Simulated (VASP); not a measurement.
# B3N2 in VASP: further runs

B3N2 is run at these levels: PBE; tasks: single point.

Everything below comes from runs of VASP 6.6.1. Logs are shortened: lines on timing, memory, paths and dates and some standing lists are left out, and cuts for length are marked.

## (1) The cell of the first run

It takes space group P-62m (No. 189, hexagonal). The conventional cell has a = 3.447 Å, b = 3.447 Å, c = 4.288 Å, α = 90.00°, β = 90.00°, γ = 120.00°. Within 2.1 Å of B (site symmetry m2m) lie 2 N at 1.55 Å and 6 B at 1.99 to 2.00 Å. B (site symmetry m2m) has 2 N at 1.55 Å and 6 B at 1.99 to 2.00 Å within 2.1 Å. Within 2.1 Å of N (site symmetry 3m) lie 3 B at 1.55 Å and 1 N at 2.08 Å.

## (2) Single point, PBE

Input file INCAR:

```
PREC = Accurate
ENCUT = 520
EDIFF = 1E-6
ISMEAR = 0
SIGMA = 0.2
LREAL = F
LASPH = T
NELM = 80
ALGO = Normal
ISIF = 2
LWAVE = F
LCHARG = F
GGA = PE
NBANDS = 30
```

Input file KPOINTS:

```
regular mesh
0
Gamma
  6 6 4
```

Input file POSCAR:

```
B3N2
1.0
   -3.4473944759      0.0000000000      0.0000000000
    0.0000000000      0.0000000000     -4.2877180068
    0.0000000000     -5.9710623859      0.0000000000
B N
6 4
Direct
    0.6655395341      1.0000000000      1.0000000000
    0.1655395341      1.0000000000      0.5000000000
    0.1672302329      1.0000000000      0.8327697671
    0.6672302329      1.0000000000      0.3327697671
    0.6672302329      1.0000000000      0.6672302329
    0.1672302329      1.0000000000      0.1672302329
    0.0000000000      0.2419831492      1.0000000000
    0.5000000000      0.2419831492      0.5000000000
    0.0000000000      0.7580168508      1.0000000000
    0.5000000000      0.7580168508      0.5000000000
```

Potentials or basis: VASP PAW PBE potentials, release 64 (B, N).

Launch:

```
$ cat potpaw_PBE.64/B/POTCAR potpaw_PBE.64/N/POTCAR > POTCAR
$ mpirun -np 1 vasp_std > vasp.out
```

OUTCAR:

```text
PREC = Accurate
   ENCUT = 520
   EDIFF = 1E-6
   ISMEAR = 0
   LREAL = F
   LASPH = T
   NELM = 80
   ISIF = 2
   GGA = PE

 ion  position               nearest neighbor table
   1  0.666  0.000  0.000-   7 1.55   9 1.55   3 1.99   6 1.99   5 1.99   4 1.99   3 2.00   6 2.00

   2  0.166  0.000  0.500-   8 1.55  10 1.55   4 1.99   5 1.99   3 1.99   6 1.99   4 2.00   5 2.00

   3  0.167  0.000  0.833-   7 1.55   9 1.55   1 1.99   2 1.99   5 1.99   5 1.99   6 2.00   1 2.00

   4  0.667  0.000  0.333-   8 1.55  10 1.55   2 1.99   1 1.99   6 1.99   6 1.99   5 2.00   2 2.00

   5  0.667  0.000  0.667-   8 1.55  10 1.55   2 1.99   1 1.99   3 1.99   3 1.99   4 2.00   2 2.00

   6  0.167  0.000  0.167-   7 1.55   9 1.55   1 1.99   2 1.99   4 1.99   4 1.99   3 2.00   1 2.00

   7  0.000  0.242  0.000-   3 1.55   6 1.55   1 1.55
   8  0.500  0.242  0.500-   4 1.55   5 1.55   2 1.55
   9  0.000  0.758  0.000-   3 1.55   6 1.55   1 1.55
  10  0.500  0.758  0.500-   4 1.55   5 1.55   2 1.55

  LATTYP: Found a simple orthorhombic cell.
 ALAT       =     3.4473944759
 B/A-ratio  =     1.2437561285
 C/A-ratio  =     1.7320508075

  Lattice vectors:

 A1 = (  -3.4473944759,   0.0000000000,   0.0000000000)
 A2 = (   0.0000000000,   0.0000000000,  -4.2877180068)
 A3 = (   0.0000000000,  -5.9710623859,   0.0000000000)

Analysis of symmetry for initial positions (statically):
=====================================================================
 Subroutine PRICEL returns following result:

  LATTYP: Found a hexagonal cell.
 ALAT       =     3.4473944759
 C/A-ratio  =     1.2437561285

  Lattice vectors:

 A1 = (  -1.7236972380,  -2.9855311930,   0.0000000000)
 A2 = (  -1.7236972379,   2.9855311929,   0.0000000000)
 A3 = (   0.0000000000,   0.0000000000,  -4.2877180068)

   2 primitive cells build up your supercell.

 Routine SETGRP: Setting up the symmetry group for a
 simple orthorhombic supercell.

 Subroutine GETGRP returns: Found  4 space group operations
 (whereof  4 operations were pure point group operations)
 out of a pool of  8 trial point group operations.

The static configuration has the point symmetry C_2v.

Analysis of symmetry for dynamics (positions and initial velocities):
=====================================================================
 Subroutine PRICEL returns following result:

  LATTYP: Found a hexagonal cell.
 ALAT       =     3.4473944759
 C/A-ratio  =     1.2437561285

  Lattice vectors:

 A1 = (  -1.7236972380,  -2.9855311930,   0.0000000000)
 A2 = (  -1.7236972379,   2.9855311929,   0.0000000000)
 A3 = (   0.0000000000,   0.0000000000,  -4.2877180068)

   2 primitive cells build up your supercell.

 Routine SETGRP: Setting up the symmetry group for a
 simple orthorhombic supercell.

 Subroutine GETGRP returns: Found  4 space group operations
 (whereof  4 operations were pure point group operations)
 out of a pool of  8 trial point group operations.

The dynamic configuration has the point symmetry C_2v.

 Subroutine INISYM returns: Found  4 space group operations
 (whereof  4 operations are pure point group operations),
 and found     2 'primitive' translations

----------------------------------------------------------------------------------------

                                     Primitive cell

  volume of cell :      44.1305

  direct lattice vectors                    reciprocal lattice vectors
    -1.723697238 -2.985531193  0.000000000    -0.290074144 -0.167474385  0.000000000
    -1.723697238  2.985531193  0.000000000    -0.290074144  0.167474385  0.000000000
     0.000000000  0.000000000 -4.287718007     0.000000000  0.000000000 -0.233224293

  length of vectors
     3.447394476  3.447394476  4.287718007     0.334948770  0.334948770  0.233224293

  position of ions in fractional coordinates (direct lattice)
     0.665539534  0.665539534  0.000000000
     1.000000000  0.334460466  0.000000000
     0.334460466  0.000000000  0.000000000
     0.000000000  0.000000000  0.241983149
     0.000000000  0.000000000  0.758016851

  ion indices of the primitive-cell ions
   primitive index   ion index
                 1           1
                 2           4
                 3           5
                 4           7
                 5           9

----------------------------------------------------------------------------------------

 KPOINTS: regular mesh

Automatic generation of k-mesh.
 Grid dimensions read from file:
 generate k-points for:    6    6    4

 Generating k-lattice:

  Cartesian coordinates                     Fractional coordinates (reciprocal lattice)
    -0.048345691  0.000000000  0.000000000     0.166666667  0.000000000  0.000000000
     0.000000000  0.000000000 -0.038870715     0.000000000  0.166666667  0.000000000
     0.000000000 -0.041868596  0.000000000     0.000000000  0.000000000  0.250000000

  Length of vectors
     0.048345691  0.038870715  0.041868596

  Shift w.r.t. Gamma in fractional coordinates (k-lattice)
     0.000000000  0.000000000  0.000000000

 Subroutine IBZKPT returns following result:
 ===========================================

 Found     48 irreducible k-points:

 Following reciprocal coordinates:
            Coordinates               Weight
  0.000000  0.000000  0.000000      1.000000
  0.166667  0.000000  0.000000      2.000000
  0.333333  0.000000  0.000000      2.000000
  0.500000  0.000000  0.000000      1.000000
  0.000000  0.166667  0.000000      2.000000
  0.166667  0.166667  0.000000      4.000000
[... 16 lines left out ...]
  0.333333  0.166667  0.250000      8.000000
  0.500000  0.166667  0.250000      4.000000
 [... further k-points ...]
   k-points           NKPTS =     48   k-points in BZ     NKDIM =     48   number of bands    NBANDS=     30
   number of dos      NEDOS =    301   number of ions     NIONS =     10
   total plane-waves  NPLWV =  43008
   dimension x,y,z NGX =    28 NGY =   32 NGZ =   48
   dimension x,y,z NGXF=    56 NGYF=   64 NGZF=   96
   ions per type =               6   4
   NGX,Y,Z   is equivalent  to a cutoff of  13.50, 12.41, 13.36 a.u.
   NGXF,Y,Z  is equivalent  to a cutoff of  27.01, 24.81, 26.73 a.u.
 SYSTEM =  unknown system
   PREC   = accura    normal or accurate (medium, high low for compatibility)
   ISTART =      0    job   : 0-new  1-cont  2-samecut
   ICHARG =      2    charge: 1-file 2-atom 10-const
   ISPIN  =      1    spin polarized calculation?
   LNONCOLLINEAR =      F non collinear calculations
   LSORBIT =      F    spin-orbit coupling
   LASPH  =      T    aspherical Exc in radial PAW
   ENCUT  =  520.0 eV  38.22 Ry    6.18 a.u.   6.41  7.97 11.10*2*pi/ulx,y,z
   NELM   =     80;   NELMIN=  2; NELMDL= -5     # of ELM steps
   EDIFF  = 0.1E-05   stopping-criterion for ELM
   LREAL  =      F    real-space projection
   EDIFFG = 0.1E-04   stopping-criterion for IOM
   NSW    =      0    number of steps for IOM
   IBRION =     -1    ionic relax: 0-MD 1-quasi-New 2-CG
   NFREE  =      0    steps in history (QN), initial steepest desc. (CG)
   ISIF   =      2    stress and relaxation
   ISYM   =      2    0-nonsym 1-usesym 2-fastsym
   POTIM  = 0.5000    time-step for ionic-motion
   TEBEG  =    0.0;   TEEND  =   0.0 temperature during run
   PSTRESS=    0.0 pullay stress
   NELECT =      38.0000    total number of electrons
   NUPDOWN=      -1.0000    fix difference up-down
   EMIN   =  10.00;   EMAX   =-10.00  energy-range for DOS
   EFERMI =   0.00;   METHOD = LEGACY
   ISMEAR =     0;   SIGMA  =   0.20  broadening in eV -4-tet -1-fermi 0-gaus
   EFERMI_NEDOS =   21; number of points for ismear=-14 and -15
   IALGO  =     38    algorithm
   IMIX   =      4    mixing-type and parameters
     AMIX     =   0.40;   BMIX     =  1.00
     AMIX_MAG =   1.60;   BMIX_MAG =  1.00
  volume/ion in A,a.u.               =       8.83        59.56
  Fermi-wavevector in a.u.,A,eV,Ry     =   1.236174  2.336031 20.791434  1.528127
  Thomas-Fermi vector in A             =   2.370794
   LORBIT       =      0    0 simple, 1 ext, 2 COOP (PROOUT), +10 PAW based schemes
   GGA     = PE    functional components
   LHFCALC =     F    Hartree Fock is set to
   AEXX    =    0.0000 exact exchange contribution
   IVDW    =     0    specifies the selected vdW correction
   LEPSILON=     F    determine dielectric tensor
   LRPA    =     F    only Hartree local field effects (RPA)
 non-spin polarized calculation
 Gauss-broadening in eV      SIGMA  =   0.20
  energy-cutoff  :      520.00
  volume of cell :       88.26
 maximum number of plane-waves:      2408
 NGX is ok and might be reduce to    28
   NGX = 13   NGY = 15   NGZ = 23

 number of electron      38.0000005 magnetization

 Free energy of the ion-electron system (eV)
  ---------------------------------------------------
  ext. energy  EPLUGINS =         0.00000000
  ---------------------------------------------------
  free energy    TOTEN  =       -67.91529716 eV

  energy without entropy =      -67.91522897  energy(sigma->0) =      -67.91526307

 E-fermi :   3.9954     XC(G=0): -10.2598

 val. band max:        3.5604580718   @ k =   0.5000   0.5000   0.5000
 cond. band min:       4.4138373426   @ k =   0.0000   0.0000   0.0000
 fundamental gap:      0.8533792708
 Fermi energy:         3.9954366949

 k-point     1 :       0.0000    0.0000    0.0000
  band No.  band energies     occupation
      1     -16.5523      2.00000
      2     -15.9608      2.00000
      3     -10.5761      2.00000
      4      -9.9118      2.00000
      5      -7.7820      2.00000
      6      -4.3403      2.00000
[... 22 lines left out ...]
     29      13.0083      0.00000
     30      13.2036      0.00000
[... 728 lines left out ...]
  band No.  band energies     occupation
      1     -15.9212      2.00000
      2     -15.9212      2.00000
      3     -10.1531      2.00000
      4     -10.1531      2.00000
      5      -7.5328      2.00000
      6      -7.5328      2.00000
[... 22 lines left out ...]
     29      12.5978      0.00000
     30      12.5978      0.00000

 [... further k-points ...]

------------------------ aborting loop because EDIFF is reached ----------------------------------------

  FORCE on cell =-STRESS in cart. coord.  units (eV):
  Direction    XX          YY          ZZ          XY          YZ          ZX
  --------------------------------------------------------------------------------------
  -------------------------------------------------------------------------------------
  Total        0.1040501      0.1102672      0.0433198      0.0000000      0.0000000      0.0000000
  in kB        1.8887922      2.0016504      0.7863720      0.0000000      0.0000000      0.0000000
  external PRESSURE =       1.5589382 kB  Pullay stress =       0.0000000 kB

 VOLUME and BASIS-vectors are now :
 -----------------------------------------------------------------------------
  energy-cutoff  :      520.00
  volume of cell :       88.26
      direct lattice vectors                 reciprocal lattice vectors
    -3.447394476  0.000000000  0.000000000    -0.290074144  0.000000000  0.000000000
     0.000000000  0.000000000 -4.287718007     0.000000000  0.000000000 -0.233224293
     0.000000000 -5.971062386  0.000000000     0.000000000 -0.167474385  0.000000000

 POSITION                                       TOTAL-FORCE (eV/Angst)
 -----------------------------------------------------------------------------------
     -2.29438      0.00000      0.00000         0.077515     -0.000000     -0.000000
     -0.57068     -2.98553      0.00000         0.077515     -0.000000     -0.000000
     -0.57651     -4.97252      0.00000        -0.042841      0.062207     -0.000000
     -2.30021     -1.98699      0.00000        -0.042841      0.062207     -0.000000
     -2.30021     -3.98407      0.00000        -0.042841     -0.062207     -0.000000
     -0.57651     -0.99854      0.00000        -0.042841     -0.062207     -0.000000
      0.00000      0.00000     -1.03756         0.004083     -0.000000     -0.106706
     -1.72370     -2.98553     -1.03756         0.004083     -0.000000     -0.106706
      0.00000      0.00000     -3.25016         0.004083     -0.000000      0.106706
     -1.72370     -2.98553     -3.25016         0.004083     -0.000000      0.106706
 -----------------------------------------------------------------------------------
    total drift:                               -0.000029      0.000000     -0.000000

  FREE ENERGIE OF THE ION-ELECTRON SYSTEM (eV)
  ---------------------------------------------------
  free  energy   TOTEN  =       -67.9152971633 eV

  energy  without entropy=      -67.9152289703  energy(sigma->0) =      -67.91526307
```

Run time: 1.7 min. Hardware: 1 thread of Intel Xeon Platinum 8559C (Emerald Rapids), shared host; peak memory 0.24 GiB.

Results:

```yaml
Free_energy: -67.9153 eV
Pressure: 0.2 GPa
Largest_force: 0.107 eV/Å
Band_gap_on_the_k_mesh: zero (bands 19 and 20 overlap by 4.47 eV)
```

Forces in eV/Å, atoms in the order of the input:
```
B    0.078  0.000  0.000
B    0.078  0.000  0.000
B   -0.043  0.062  0.000
B   -0.043  0.062  0.000
B   -0.043 -0.062  0.000
B   -0.043 -0.062  0.000
N    0.004  0.000 -0.107
N    0.004  0.000 -0.107
N    0.004  0.000  0.107
N    0.004  0.000  0.107
```

## (3) Single point, PBE

This run uses another cell than the first one, of 8.80 Å³/atom.

Input file INCAR:

```
SYSTEM = B3N2
ALGO = Normal ; EDIFF = 1E-6
ENCUT = 520 ; GGA = PE
ISIF = 2 ; ISMEAR = 0
LASPH = .TRUE. ; LCHARG = .FALSE.
LREAL = .FALSE. ; LWAVE = .FALSE.
NBANDS = 30 ; NELM = 80
PREC = Accurate ; SIGMA = 0.2
```

Input file KPOINTS:

```
k-points
0
G
  6 6 4
  0 0 0
```

Input file POSCAR:

```
B3N2
1.0
   -3.4457000808     -0.0001849382      0.0003757348
    0.0004952482     -0.0015073528     -4.2775998277
   -0.0003118661     -5.9704538703     -0.0020647494
B N
6 4
Direct
    0.6653121646      1.0000674621      1.0000185618
    0.1653011174      1.0000783829      0.5000185570
    0.1675124390      0.9997779071      0.8327549443
    0.6674800139      0.9997689642      0.3327739630
    0.6674611613      1.0001602395      0.6672454035
    0.1674509275      1.0001529248      0.1672302413
    0.0000029200      0.2425741581      0.9997670151
    0.4999714587      0.2425836887      0.4998080051
   -0.0002411011      0.7574152596      1.0001574742
    0.4997488988      0.7574210129      0.5002258348
```

Potentials or basis: VASP PAW PBE potentials, release 64 (B, N).

Launch:

```
$ cat potpaw_PBE.64/B/POTCAR potpaw_PBE.64/N/POTCAR > POTCAR
$ mpirun -np 1 vasp_std > vasp.out
```

It took 2.5 min on 1 thread of Intel Xeon Platinum 8559C (Emerald Rapids), shared host; peak memory 0.27 GiB.

Results (log left out):

```
Free energy            : -67.9158 eV
Pressure               : 0.3 GPa
Largest force          : 0.090 eV/Å
Band gap on the k mesh : zero (bands 19 and 20 overlap by 4.54 eV)
```

Forces on the atoms (eV/Å):
```
B    0.060  0.002  0.002
B    0.061  0.000  0.003
B   -0.027  0.049 -0.008
B   -0.027  0.049 -0.008
B   -0.028 -0.048  0.005
B   -0.027 -0.047  0.006
N    0.002 -0.014 -0.089
N    0.000 -0.010 -0.088
N   -0.007  0.007  0.088
N   -0.007  0.013  0.088
```

Stress tensor (GPa, compression positive):
```
 0.22 -0.01 -0.02
-0.01  0.19  0.05
-0.02  0.05  0.47
```

Levels at points of the mesh, in eV from the Fermi level:
```csv
k point,band 15,band 16,band 17,band 18,band 19,band 20,band 21,band 22,band 23,band 24
"(0.00, 0.00, 0.00)",-3.07,-3.07,-1.74,-0.92,0.40,0.42,1.66,1.97,4.07,4.17
"(0.50, 0.00, 0.00)",-2.98,-2.98,-2.21,-2.21,1.98,1.99,2.90,2.90,7.49,7.49
"(0.00, 0.50, 0.00)",-3.18,-3.08,-2.82,-2.39,-1.71,-0.43,0.60,0.63,2.74,4.45
"(0.50, 0.50, 0.00)",-2.75,-2.75,-2.39,-2.39,-1.87,-1.87,3.32,3.32,6.78,6.78
"(0.00, 0.00, 0.50)",-3.39,-3.39,-2.68,-2.68,1.67,1.67,1.86,1.86,4.76,4.76
"(0.50, 0.00, 0.50)",-3.67,-3.67,-0.92,-0.92,1.97,1.97,4.16,4.16,5.98,5.98
"(0.00, 0.50, 0.50)",-3.15,-3.15,-2.61,-2.61,-2.48,-2.48,2.00,2.00,4.52,4.52
"(0.50, 0.50, 0.50)",-3.08,-3.08,-2.39,-2.39,-0.44,-0.44,4.44,4.44,4.82,4.82
```
